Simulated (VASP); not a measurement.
InWS4: single point with PBE

InWS4:

```
In W S
1.0
     4.98659    0.00000    0.00000
     0.00000    4.98659    0.00000
     0.00000    0.00000    5.54606
In W S
1 1 4
Direct
  0.50000 0.50000 0.00000
  0.50000 0.50000 0.50000
  0.00000 0.00000 0.50000
  0.00000 0.50000 0.00000
  0.50000 0.00000 0.00000
  0.00000 0.00000 0.00000
```

The cell was generated, and may not be a known phase.

```yaml
Program: VASP 6.6.1
Task: single point
Functional: PBE
Potentials_or_basis: VASP PAW PBE potentials, release 64 (In_d, W_sv, S)
Cutoff: 520 eV
k_mesh: 4 × 4 × 4
Occupations: gaussian, width 0.1 eV
Spin: collinear spin
Starting_moments: "[0.0, 3.07, -0.3, 0.0, 0.0, 0.0] μB"
```

- Pressure: -0.2 GPa
- Net moment: 3.63 μB per cell
- Site moments: In -0.03; W +2.89; S -0.18, +0.02 (each value once) μB
- Valence electrons inside the program's atomic spheres: In 11.60; W 11.67; S 3.50, 3.65, 3.47 (each value once)

Stress tensor (GPa, compression positive):
```
-0.32  0.00  0.00
 0.00 -0.32  0.00
 0.00  0.00 -0.07
```

Levels at points of the mesh, in eV from the Fermi level:
Spin up:
| k point | band 24 | band 25 | band 26 | band 27 | band 28 | band 29 | band 30 | band 31 | band 32 | band 33 |
| --- | --- | --- | --- | --- | --- | --- | --- | --- | --- | --- |
| (0.00, 0.00, 0.00) | -1.15 | -1.07 | -0.92 | -0.92 | -0.63 | 1.84 | 2.91 | 3.22 | 3.76 | 3.76 |
| (0.50, 0.00, 0.00) | -0.88 | -0.61 | -0.07 | -0.02 | 0.66 | 1.35 | 1.74 | 2.05 | 2.75 | 3.89 |
| (0.50, 0.50, 0.00) | -1.30 | -0.67 | -0.35 | -0.29 | -0.16 | -0.07 | -0.07 | 0.14 | 1.95 | 3.49 |
| (0.00, 0.00, 0.50) | -1.46 | -1.17 | -0.61 | -0.50 | -0.50 | -0.27 | 0.78 | 3.81 | 3.81 | 4.45 |
| (0.50, 0.00, 0.50) | -1.24 | -1.06 | -0.49 | -0.47 | -0.36 | 0.62 | 1.08 | 2.24 | 3.84 | 3.88 |
| (0.50, 0.50, 0.50) | -1.10 | -1.10 | -0.89 | -0.71 | -0.71 | -0.66 | -0.58 | -0.51 | 3.43 | 4.63 |
Spin down:
```
           k point  band 20  band 21  band 22  band 23  band 24  band 25  band 26  band 27  band 28  band 29
(0.00, 0.00, 0.00)    -2.08    -1.78    -1.63    -1.63     0.70     1.33     1.33     1.43     1.44     1.89
(0.50, 0.00, 0.00)    -2.03    -1.94    -1.83    -1.69     0.76     1.46     1.71     2.12     2.13     2.34
(0.50, 0.50, 0.00)    -2.17    -1.63    -1.63    -1.20    -1.16     0.58     0.81     1.46     1.74     1.91
(0.00, 0.00, 0.50)    -2.08    -1.94    -1.94    -1.90    -1.53     0.10     1.51     1.81     1.81     1.87
(0.50, 0.00, 0.50)    -2.10    -2.05    -1.61    -1.58    -1.15    -0.54     1.46     1.85     2.12     2.35
(0.50, 0.50, 0.50)    -2.05    -2.05    -1.75    -1.16    -0.89    -0.89    -0.89     1.00     1.00     1.35
```

Wall time 11 min on 1 thread of AMD EPYC 7R43 64-Core Processor (Zen 3), with other jobs on the host, peak memory 0.35 GiB.

Caveat: spin-orbit coupling is left out, which moves the levels of the heavy elements.
